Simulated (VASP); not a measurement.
# Si2Ge (P4/mmm) in VASP: a series of runs, part 2 of 2

VASP 6.6.1. The steps go on from the part before.

**3. Relaxation of cell and atoms, PBE**

File INCAR:

```
SYSTEM = Si2Ge
PREC     = Accurate       ! precision mode
ENCUT    = 500            ! plane-wave cutoff, eV
EDIFF    = 1E-7           ! SCF threshold, eV
ISMEAR   = 0              ! smearing method
SIGMA    = 0.2            ! smearing width, eV
LREAL    = .False.        ! projectors in reciprocal space
LASPH    = .True.         ! aspherical terms in the spheres
NELM     = 120            ! most SCF steps
ALGO     = Normal         ! electronic algorithm
ISIF     = 3              ! what is computed and relaxed
LWAVE    = .False.        ! write WAVECAR
LCHARG   = .False.        ! write CHGCAR
GGA      = PE             ! functional
IBRION   = 2              ! ionic algorithm
NSW      = 36             ! ionic steps
EDIFFG   = -0.08          ! ionic threshold
GGA_COMPAT= .False.      
NELMIN   = 4
```

File KPOINTS:

```
Automatic mesh
0
Gamma
  3 3 4
  0 0 0
```

File POSCAR:

```
Si2Ge
1.0
    4.9472023600      0.0000000000      0.0000000000
    0.0000000000      4.9472023600      0.0000000000
    0.0000000000      0.0000000000      4.3769046300
Si Ge
4 2
Direct
    0.6846354300      0.6846354300      0.5000000000
    0.3153645700      0.3153645700      0.5000000000
    0.3153645700      0.6846354300      0.5000000000
    0.6846354300      0.3153645700      0.5000000000
    0.0000000000      0.0000000000      0.7408699600
    0.0000000000      0.0000000000      0.2591300400
```

Potentials or basis: VASP PAW PBE potentials, release 64 (Si, Ge_d).

Command:

```sh
$ cat potpaw_PBE.64/Si/POTCAR potpaw_PBE.64/Ge_d/POTCAR > POTCAR
$ mpirun -np 1 vasp_std > vasp.out
```

OUTCAR:

```text
SYSTEM = Si2Ge
   PREC = Accurate
   ENCUT = 500
   EDIFF = 1E-7
   ISMEAR = 0
   LREAL = .False.
   LASPH = .True.
   NELM = 120
   ISIF = 3
   GGA = PE
   IBRION = 2
   NSW = 36
   EDIFFG = -0.08
   NELMIN = 4

 ion  position               nearest neighbor table
   1  0.685  0.685  0.500-   3 1.83   4 1.83   5 2.45   6 2.45   2 2.58   4 3.12   3 3.12
   2  0.315  0.315  0.500-   3 1.83   4 1.83   5 2.45   6 2.45   1 2.58   3 3.12   4 3.12
   3  0.315  0.685  0.500-   1 1.83   2 1.83   5 2.45   6 2.45   4 2.58   2 3.12   1 3.12
   4  0.685  0.315  0.500-   1 1.83   2 1.83   5 2.45   6 2.45   3 2.58   2 3.12   1 3.12
   5  0.000  0.000  0.741-   6 2.11   6 2.27   2 2.45   3 2.45   4 2.45   1 2.45
   6  0.000  0.000  0.259-   5 2.11   5 2.27   3 2.45   4 2.45   1 2.45   2 2.45

  LATTYP: Found a simple tetragonal cell.
 ALAT       =     4.9472023600
 C/A-ratio  =     0.8847231852

  Lattice vectors:

 A1 = (   4.9472023600,   0.0000000000,   0.0000000000)
 A2 = (   0.0000000000,   4.9472023600,   0.0000000000)
 A3 = (   0.0000000000,   0.0000000000,   4.3769046300)

Analysis of symmetry for initial positions (statically):
=====================================================================
 Subroutine PRICEL returns:
 Original cell was already a primitive cell.

 Routine SETGRP: Setting up the symmetry group for a
 simple tetragonal supercell.

 Subroutine GETGRP returns: Found 16 space group operations
 (whereof 16 operations were pure point group operations)
 out of a pool of 16 trial point group operations.

The static configuration has the point symmetry D_4h.

Analysis of symmetry for dynamics (positions and initial velocities):
=====================================================================
 Subroutine PRICEL returns:
 Original cell was already a primitive cell.

 Routine SETGRP: Setting up the symmetry group for a
 simple tetragonal supercell.

 Subroutine GETGRP returns: Found 16 space group operations
 (whereof 16 operations were pure point group operations)
 out of a pool of 16 trial point group operations.

The dynamic configuration has the point symmetry D_4h.

 Subroutine INISYM returns: Found 16 space group operations
 (whereof 16 operations are pure point group operations),
 and found     1 'primitive' translations

----------------------------------------------------------------------------------------

                                     Primitive cell

  volume of cell :     107.1239

  direct lattice vectors                    reciprocal lattice vectors
     4.947202360  0.000000000  0.000000000     0.202134444  0.000000000  0.000000000
     0.000000000  4.947202360  0.000000000     0.000000000  0.202134444  0.000000000
     0.000000000  0.000000000  4.376904630     0.000000000  0.000000000  0.228471965

  length of vectors
     4.947202360  4.947202360  4.376904630     0.202134444  0.202134444  0.228471965

  position of ions in fractional coordinates (direct lattice)
     0.684635430  0.684635430  0.500000000
     0.315364570  0.315364570  0.500000000
     0.315364570  0.684635430  0.500000000
     0.684635430  0.315364570  0.500000000
     0.000000000  0.000000000  0.740869960
     0.000000000  0.000000000  0.259130040

  ion indices of the primitive-cell ions
   primitive index   ion index
                 1           1
                 2           2
[... 47 lines left out ...]
   ions per type =               4   2
   NGX,Y,Z   is equivalent  to a cutoff of  12.10, 12.10, 12.15 a.u.
   NGXF,Y,Z  is equivalent  to a cutoff of  24.19, 24.19, 24.31 a.u.
 SYSTEM =  Si2Ge
   PREC   = accura    normal or accurate (medium, high low for compatibility)
   ISTART =      0    job   : 0-new  1-cont  2-samecut
   ICHARG =      2    charge: 1-file 2-atom 10-const
   ISPIN  =      1    spin polarized calculation?
   LNONCOLLINEAR =      F non collinear calculations
   LSORBIT =      F    spin-orbit coupling
   LASPH  =      T    aspherical Exc in radial PAW
   ENCUT  =  500.0 eV  36.75 Ry    6.06 a.u.   9.02  9.02  7.98*2*pi/ulx,y,z
   NELM   =    120;   NELMIN=  4; NELMDL= -5     # of ELM steps
   EDIFF  = 0.1E-06   stopping-criterion for ELM
   LREAL  =      F    real-space projection
   EDIFFG = -.8E-01   stopping-criterion for IOM
   NSW    =     36    number of steps for IOM
   IBRION =      2    ionic relax: 0-MD 1-quasi-New 2-CG
   NFREE  =      1    steps in history (QN), initial steepest desc. (CG)
   ISIF   =      3    stress and relaxation
   ISYM   =      2    0-nonsym 1-usesym 2-fastsym
   POTIM  = 0.5000    time-step for ionic-motion
   TEBEG  =    0.0;   TEEND  =   0.0 temperature during run
   PSTRESS=    0.0 pullay stress
   NELECT =      44.0000    total number of electrons
   NUPDOWN=      -1.0000    fix difference up-down
   EMIN   =  10.00;   EMAX   =-10.00  energy-range for DOS
   EFERMI =   0.00;   METHOD = LEGACY
   ISMEAR =     0;   SIGMA  =   0.20  broadening in eV -4-tet -1-fermi 0-gaus
   EFERMI_NEDOS =   21; number of points for ismear=-14 and -15
   IALGO  =     38    algorithm
   IMIX   =      4    mixing-type and parameters
     AMIX     =   0.40;   BMIX     =  1.00
     AMIX_MAG =   1.60;   BMIX_MAG =  1.00
  volume/ion in A,a.u.               =      17.85       120.48
  Fermi-wavevector in a.u.,A,eV,Ry     =   1.216924  2.299654 20.148934  1.480905
  Thomas-Fermi vector in A             =   2.352262
   LORBIT       =      0    0 simple, 1 ext, 2 COOP (PROOUT), +10 PAW based schemes
   GGA     = PE    functional components
   LHFCALC =     F    Hartree Fock is set to
   AEXX    =    0.0000 exact exchange contribution
   IVDW    =     0    specifies the selected vdW correction
   LEPSILON=     F    determine dielectric tensor
   LRPA    =     F    only Hartree local field effects (RPA)
 conjugate gradient relaxation of ions
 non-spin polarized calculation
 Gauss-broadening in eV      SIGMA  =   0.20
  energy-cutoff  :      500.00
  volume of cell :      107.12
 maximum number of plane-waves:      2744
   NGX = 19   NGY = 19   NGZ = 15

--------------------------------------- Ionic step        1  -------------------------------------------

 number of electron      44.0000018 magnetization

 Free energy of the ion-electron system (eV)
  ---------------------------------------------------
  ext. energy  EPLUGINS =         0.00000000
  ---------------------------------------------------
  free energy    TOTEN  =       -16.05717946 eV

  energy without entropy =      -16.03983294  energy(sigma->0) =      -16.04850620

------------------------ aborting loop because EDIFF is reached ----------------------------------------

  FORCE on cell =-STRESS in cart. coord.  units (eV):
  Direction    XX          YY          ZZ          XY          YZ          ZX
  --------------------------------------------------------------------------------------
  -------------------------------------------------------------------------------------
  Total       49.8360884     49.8360884     27.4932777      0.0000000      0.0000000      0.0000000
  in kB      745.3634561    745.3634561    411.1976914      0.0000000      0.0000000      0.0000000
  external PRESSURE =     633.9748679 kB  Pullay stress =       0.0000000 kB
[... 101 lines left out ...]
  FREE ENERGIE OF THE ION-ELECTRON SYSTEM (eV)
  ---------------------------------------------------
  free  energy   TOTEN  =       -24.2605876901 eV

  energy  without entropy=      -24.2600137602  energy(sigma->0) =      -24.26030073

 E-fermi :   5.1072     XC(G=0):  -9.0738

 val. band max:        5.0660335528   @ k =   0.0000   0.0000   0.0000
 cond. band min:       5.1917220204   @ k =   0.0000   0.0000   0.2500
 fundamental gap:      0.1256884676
 Fermi energy:         5.1071634849

 k-point     1 :       0.0000    0.0000    0.0000
  band No.  band energies     occupation
      1     -20.4971      2.00000
      2     -20.1982      2.00000
      3     -20.1982      2.00000
      4     -19.9811      2.00000
      5     -19.9473      2.00000
      6     -19.9285      2.00000
[... 250 lines left out ...]
     25       6.9051      0.00000
     26       7.9219      0.00000

[... ionic steps 4 to 18 ...]

--------------------------------------- Ionic step       19  -------------------------------------------

 number of electron      44.0000009 magnetization

------------------------ aborting loop because EDIFF is reached ----------------------------------------
[... 75 lines left out ...]
--------------------------------------- Ionic step       21  -------------------------------------------

 number of electron      44.0000021 magnetization

 Free energy of the ion-electron system (eV)
  ---------------------------------------------------
  ext. energy  EPLUGINS =         0.00000000
  ---------------------------------------------------
  free energy    TOTEN  =       -28.23471791 eV

  energy without entropy =      -28.20735249  energy(sigma->0) =      -28.22103520

 E-fermi :   3.9882     XC(G=0):  -8.2460

 val. band max:        3.6873669447   @ k =   0.0000   0.0000   0.5000
 cond. band min:       4.0416195783   @ k =   0.3333   0.0000   0.2500
 fundamental gap:      0.3542526336
 Fermi energy:         3.9882358491

 k-point     1 :       0.0000    0.0000    0.0000
  band No.  band energies     occupation
      1     -21.0631      2.00000
      2     -21.0220      2.00000
      3     -21.0220      2.00000
      4     -20.9743      2.00000
      5     -20.9743      2.00000
      6     -20.9660      2.00000
[... 283 lines left out ...]
  FREE ENERGIE OF THE ION-ELECTRON SYSTEM (eV)
  ---------------------------------------------------
  free  energy   TOTEN  =       -28.2347179127 eV

  energy  without entropy=      -28.2073524927  energy(sigma->0) =      -28.22103520

 reached required accuracy - stopping structural energy minimisation
```

Wall time 7.5 min (1 thread of Intel Xeon 8481C, shared host); peak memory 0.2 GiB.

What came out:

```yaml
Free_energy: -28.2347 eV
Relaxed_volume: 26.15 Å³/atom
Relaxed_cell: a = 5.114 Å, b = 5.114 Å, c = 6.001 Å, α = 90.00°, β = 90.00°, γ = 90.00°
Space_group_after_relaxing_to_0.1_Å: P4/mmm (No. 123)
Energy_gained_by_relaxing: 2029.6 meV/atom
Ionic_steps: 21
Pressure_after_relaxing: 0.0 GPa
Largest_force_after_relaxing: 0.020 eV/Å
Band_gap_on_the_k_mesh: zero (bands 22 and 23 overlap by 2.15 eV)
```

Forces on the atoms (eV/Å):
```
Si  -0.014 -0.014  0.000
Si   0.014  0.014  0.000
Si   0.014 -0.014  0.000
Si  -0.014  0.014  0.000
Ge   0.000  0.000  0.002
Ge   0.000  0.000 -0.002
```

Stress tensor (GPa, compression positive):
```
-0.08  0.00  0.00
 0.00 -0.08  0.00
 0.00  0.00  0.15
```

Step by step:
```csv
step,energy change (eV),largest force (eV/Å),pressure (GPa),volume (Å³)
1,0.0000,16.2508,63.40,107.12
2,-7.9860,7.4856,-1.41,256.63
3,-8.2034,6.9698,-0.98,246.33
4,-8.3448,6.5709,-0.67,238.48
5,-8.8419,4.2557,1.29,197.45
6,-9.5177,1.8564,5.75,147.84
7,-9.5401,1.8380,15.17,126.42
8,-9.6182,2.1046,8.24,140.02
9,-9.6517,2.1709,10.09,135.11
10,-11.3476,0.9710,-3.94,165.67
11,-11.3538,0.8882,-3.52,163.73
12,-11.8169,0.2652,-0.46,155.56
13,-11.8352,0.4342,0.62,153.85
14,-11.8371,0.5672,1.15,153.11
15,-11.9992,0.6092,0.68,155.02
16,-12.1075,0.7961,-1.19,160.11
17,-12.1541,0.3526,-0.66,158.12
18,-12.1569,0.4187,-0.76,158.44
19,-12.1649,0.2359,0.54,155.96
20,-12.1755,0.1622,-0.06,157.01
21,-12.1775,0.0198,0.00,156.92
```

Final structure:
```
CELL_PARAMETERS angstrom
5.11371 0.00000 0.00000
0.00000 5.11371 0.00000
0.00000 0.00000 6.00079
ATOMIC_POSITIONS crystal
Si 0.73149 0.73149 0.50000
Si 0.26851 0.26851 0.50000
Si 0.26851 0.73149 0.50000
Si 0.73149 0.26851 0.50000
Ge 0.00000 0.00000 0.77432
Ge 0.00000 0.00000 0.22568
```

Caveat: the k points lie up to 0.41 Å⁻¹ apart in the final cell, too coarse for converged energies and pressures of a metal; the volume moved by over 15 % at a fixed basis, so the end points are rough.

The gap in the log of VASP goes by the Fermi energy; the results here count the filled bands.